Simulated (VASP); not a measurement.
# P4 in VASP: single point with r2SCAN

Aim: the single point of P4 with r2SCAN.

Everything below comes from runs of VASP 6.6.1. Logs are shortened: lines on timing, memory, paths and dates and some standing lists are left out, and cuts for length are marked.

**1. The cell of the first run**

The cell holds a molecule in a box, 4 atoms: a = 12.000 Å, b = 12.500 Å, c = 13.000 Å, α = 90.00°, β = 90.00°, γ = 90.00°.

**2. Single point, r2SCAN**

POSCAR reads:

```
P
1.0
   12.0000000000      0.0000000000      0.0000000000
    0.0000000000     12.5000000000      0.0000000000
    0.0000000000      0.0000000000     13.0000000000
P
4
Direct
    0.5647236109      0.5621352518      0.5597455513
    0.5647236109      0.4378647482      0.4402544487
    0.4352763891      0.5621352518      0.4402544487
    0.4352763891      0.4378647482      0.5597455513
```

INCAR.step1 reads:

```
SYSTEM = P
ALGO = Normal
EDIFF = 1E-5
ENCUT = 440
GGA = PE
GGA_COMPAT = .False.
ISMEAR = 0
LASPH = .True.
LCHARG = .False.
LREAL = .False.
LWAVE = .True.
NBANDS = 18
NELM = 120
NELMDL = -8
PREC = Accurate
SIGMA = 0.01
```

INCAR.step2 reads:

```
SYSTEM = P
ALGO = Normal
EDIFF = 1E-6
ENCUT = 440
GGA_COMPAT = .False.
ISIF = 2
ISMEAR = 0
ISTART = 1
LASPH = .True.
LCHARG = .False.
LMIXTAU = .True.
LREAL = .False.
LWAVE = .False.
METAGGA = R2SCAN
NBANDS = 18
NELM = 120
PREC = Accurate
SIGMA = 0.01
```

KPOINTS reads:

```
k-points
0
Gamma
  1 1 1
  0 0 0
```

Potentials or basis: VASP PAW PBE potentials, release 64 (P).

Started as:

```
> cat potpaw_PBE.64/P/POTCAR > POTCAR
> cp INCAR.step1 INCAR
> mpirun -np 1 vasp_gam > vasp.out
> cp INCAR.step2 INCAR
> mpirun -np 1 vasp_gam > vasp.out
```

OUTCAR:

```text
SYSTEM = P
   EDIFF = 1E-6
   ENCUT = 440
   ISIF = 2
   ISMEAR = 0
   ISTART = 1
   LASPH = .True.
   LREAL = .False.
   METAGGA = R2SCAN
   NELM = 120
   PREC = Accurate

 ion  position               nearest neighbor table
   1  0.565  0.562  0.560-   4 2.20   3 2.20   2 2.20
   2  0.565  0.438  0.440-   3 2.20   4 2.20   1 2.20
   3  0.435  0.562  0.440-   2 2.20   1 2.20   4 2.20
   4  0.435  0.438  0.560-   1 2.20   2 2.20   3 2.20

  LATTYP: Found a simple orthorhombic cell.
 ALAT       =    12.0000000000
 B/A-ratio  =     1.0416666667
 C/A-ratio  =     1.0833333333

  Lattice vectors:

 A1 = (  12.0000000000,   0.0000000000,   0.0000000000)
 A2 = (   0.0000000000,  12.5000000000,   0.0000000000)
 A3 = (   0.0000000000,   0.0000000000,  13.0000000000)

Analysis of symmetry for initial positions (statically):
=====================================================================
 Subroutine PRICEL returns:
 Original cell was already a primitive cell.

 Routine SETGRP: Setting up the symmetry group for a
 simple orthorhombic supercell.

 Subroutine GETGRP returns: Found  4 space group operations
 (whereof  4 operations were pure point group operations)
 out of a pool of  8 trial point group operations.

The static configuration has the point symmetry D_2 .

Analysis of symmetry for dynamics (positions and initial velocities):
=====================================================================
 Subroutine PRICEL returns:
 Original cell was already a primitive cell.

 Routine SETGRP: Setting up the symmetry group for a
 simple orthorhombic supercell.

 Subroutine GETGRP returns: Found  4 space group operations
 (whereof  4 operations were pure point group operations)
 out of a pool of  8 trial point group operations.

The dynamic configuration has the point symmetry D_2 .

 Subroutine INISYM returns: Found  4 space group operations
 (whereof  4 operations are pure point group operations),
 and found     1 'primitive' translations

----------------------------------------------------------------------------------------

                                     Primitive cell

  volume of cell :    1950.0000

  direct lattice vectors                    reciprocal lattice vectors
    12.000000000  0.000000000  0.000000000     0.083333333  0.000000000  0.000000000
     0.000000000 12.500000000  0.000000000     0.000000000  0.080000000  0.000000000
     0.000000000  0.000000000 13.000000000     0.000000000  0.000000000  0.076923077

  length of vectors
    12.000000000 12.500000000 13.000000000     0.083333333  0.080000000  0.076923077

  position of ions in fractional coordinates (direct lattice)
     0.564723611  0.562135252  0.559745551
     0.564723611  0.437864748  0.440254449
     0.435276389  0.562135252  0.440254449
     0.435276389  0.437864748  0.559745551

  ion indices of the primitive-cell ions
   primitive index   ion index
                 1           1
                 2           2
                 3           3
                 4           4

----------------------------------------------------------------------------------------

 KPOINTS: k-points

Automatic generation of k-mesh.
 Grid dimensions read from file:
 generate k-points for:    1    1    1

 Generating k-lattice:

  Cartesian coordinates                     Fractional coordinates (reciprocal lattice)
     0.083333333  0.000000000  0.000000000     1.000000000  0.000000000  0.000000000
     0.000000000  0.080000000  0.000000000     0.000000000  1.000000000  0.000000000
     0.000000000  0.000000000  0.076923077     0.000000000  0.000000000  1.000000000

  Length of vectors
     0.083333333  0.080000000  0.076923077

  Shift w.r.t. Gamma in fractional coordinates (k-lattice)
     0.000000000  0.000000000  0.000000000

 Subroutine IBZKPT returns following result:
 ===========================================

 Found      1 irreducible k-points:

 Following reciprocal coordinates:
            Coordinates               Weight
  0.000000  0.000000  0.000000      1.000000
   k-points           NKPTS =      1   k-points in BZ     NKDIM =      1   number of bands    NBANDS=     18
   number of dos      NEDOS =    301   number of ions     NIONS =      4
   total plane-waves  NPLWV = 680400
   dimension x,y,z NGX =    84 NGY =   90 NGZ =   90
   dimension x,y,z NGXF=   168 NGYF=  180 NGZF=  180
   ions per type =               4
   NGX,Y,Z   is equivalent  to a cutoff of  11.64, 11.97, 11.51 a.u.
   NGXF,Y,Z  is equivalent  to a cutoff of  23.27, 23.94, 23.02 a.u.
 SYSTEM =  P
   PREC   = accura    normal or accurate (medium, high low for compatibility)
   ISTART =      1    job   : 0-new  1-cont  2-samecut
   ICHARG =      0    charge: 1-file 2-atom 10-const
   ISPIN  =      1    spin polarized calculation?
   LNONCOLLINEAR =      F non collinear calculations
   LSORBIT =      F    spin-orbit coupling
   LASPH  =      T    aspherical Exc in radial PAW
   ENCUT  =  440.0 eV  32.34 Ry    5.69 a.u.  20.52 21.38 22.23*2*pi/ulx,y,z
   NELM   =    120;   NELMIN=  2; NELMDL=  0     # of ELM steps
   EDIFF  = 0.1E-05   stopping-criterion for ELM
   LREAL  =      F    real-space projection
   EDIFFG = 0.1E-04   stopping-criterion for IOM
   NSW    =      0    number of steps for IOM
   IBRION =     -1    ionic relax: 0-MD 1-quasi-New 2-CG
   NFREE  =      0    steps in history (QN), initial steepest desc. (CG)
   ISIF   =      2    stress and relaxation
   ISYM   =      2    0-nonsym 1-usesym 2-fastsym
   POTIM  = 0.5000    time-step for ionic-motion
   TEBEG  =    0.0;   TEEND  =   0.0 temperature during run
   PSTRESS=    0.0 pullay stress
   NELECT =      20.0000    total number of electrons
   NUPDOWN=      -1.0000    fix difference up-down
   EMIN   =  10.00;   EMAX   =-10.00  energy-range for DOS
   EFERMI =   0.00;   METHOD = LEGACY
   ISMEAR =     0;   SIGMA  =   0.01  broadening in eV -4-tet -1-fermi 0-gaus
   EFERMI_NEDOS =   21; number of points for ismear=-14 and -15
   IALGO  =     38    algorithm
   IMIX   =      4    mixing-type and parameters
     AMIX     =   0.40;   BMIX     =  1.00
     AMIX_MAG =   1.60;   BMIX_MAG =  1.00
  volume/ion in A,a.u.               =     487.50      3289.81
  Fermi-wavevector in a.u.,A,eV,Ry     =   0.355691  0.672159  1.721359  0.126516
  Thomas-Fermi vector in A             =   1.271717
   LORBIT       =      0    0 simple, 1 ext, 2 COOP (PROOUT), +10 PAW based schemes
   METAGGA = R2SCAN    functional components
   LHFCALC =     F    Hartree Fock is set to
   AEXX    =    0.0000 exact exchange contribution
   IVDW    =     0    specifies the selected vdW correction
   LEPSILON=     F    determine dielectric tensor
   LRPA    =     F    only Hartree local field effects (RPA)
 non-spin polarized calculation
 Gauss-broadening in eV      SIGMA  =   0.01
  energy-cutoff  :      440.00
  volume of cell :     1950.00
 maximum number of plane-waves:     20438
 NGX is ok and might be reduce to    84

 number of electron      19.9999998 magnetization

 Free energy of the ion-electron system (eV)
  ---------------------------------------------------
  ext. energy  EPLUGINS =         0.00000000
  ---------------------------------------------------
  free energy    TOTEN  =       -35.09821633 eV

  energy without entropy =      -35.09821633  energy(sigma->0) =      -35.09821633

 E-fermi :  -6.3818     XC(G=0):  -0.6714

 val. band max:       -6.4331887429   @ k =   0.0000   0.0000   0.0000
 cond. band min:      -1.0653156259   @ k =   0.0000   0.0000   0.0000
 fundamental gap:      5.3678731171
 Fermi energy:        -6.3817743697

 k-point     1 :       0.0000    0.0000    0.0000
  band No.  band energies     occupation
      1     -20.7394      2.00000
      2     -13.5682      2.00000
      3     -13.5682      2.00000
      4     -13.5681      2.00000
      5      -8.6559      2.00000
      6      -7.2441      2.00000
[... 10 lines left out ...]
     17       0.3474      0.00000
     18       1.1834      0.00000

------------------------ aborting loop because EDIFF is reached ----------------------------------------

  FORCE on cell =-STRESS in cart. coord.  units (eV):
  Direction    XX          YY          ZZ          XY          YZ          ZX
  --------------------------------------------------------------------------------------
  -------------------------------------------------------------------------------------
  Total       -0.8350110     -0.8342360     -0.8345610      0.0000000      0.0000000      0.0000000
  in kB       -0.6860696     -0.6854328     -0.6856999      0.0000000      0.0000000      0.0000000
  external PRESSURE =      -0.6857341 kB  Pullay stress =       0.0000000 kB

 VOLUME and BASIS-vectors are now :
 -----------------------------------------------------------------------------
  energy-cutoff  :      440.00
  volume of cell :     1950.00
      direct lattice vectors                 reciprocal lattice vectors
    12.000000000  0.000000000  0.000000000     0.083333333  0.000000000  0.000000000
     0.000000000 12.500000000  0.000000000     0.000000000  0.080000000  0.000000000
     0.000000000  0.000000000 13.000000000     0.000000000  0.000000000  0.076923077

 POSITION                                       TOTAL-FORCE (eV/Angst)
 -----------------------------------------------------------------------------------
      6.77668      7.02669      7.27669        -0.262646     -0.262804     -0.262871
      6.77668      5.47331      5.72331        -0.262646      0.262804      0.262871
      5.22332      7.02669      5.72331         0.262646     -0.262804      0.262871
      5.22332      5.47331      7.27669         0.262646      0.262804     -0.262871
 -----------------------------------------------------------------------------------
    total drift:                                0.000000      0.000002     -0.000000

  FREE ENERGIE OF THE ION-ELECTRON SYSTEM (eV)
  ---------------------------------------------------
  free  energy   TOTEN  =       -35.0982163255 eV

  energy  without entropy=      -35.0982163255  energy(sigma->0) =      -35.09821633
```

Run time: 6.9 min. Hardware: 1 thread of Intel Xeon 8481C, shared host; peak memory 1.3 GiB.

Results:

```yaml
Free_energy: -35.0982 eV
Largest_force: 0.455 eV/Å
Gap_between_the_frontier_levels: 5.37 eV
```

Forces on the atoms (eV/Å):
```
P   -0.263 -0.263 -0.263
P   -0.263  0.263  0.263
P    0.263 -0.263  0.263
P    0.263  0.263 -0.263
```

Levels at points of the mesh, in eV from the valence-band top:
| k point | band 6 | band 7 | band 8 | band 9 | band 10 | band 11 | band 12 | band 13 | band 14 | band 15 |
| --- | --- | --- | --- | --- | --- | --- | --- | --- | --- | --- |
| (0.00, 0.00, 0.00) | -0.81 | -0.81 | -0.81 | 0.00 | 0.00 | 5.37 | 5.37 | 5.37 | 5.63 | 5.63 |

Caveat: the PAW data sets were made with another functional, which shifts forces and pressure a little.
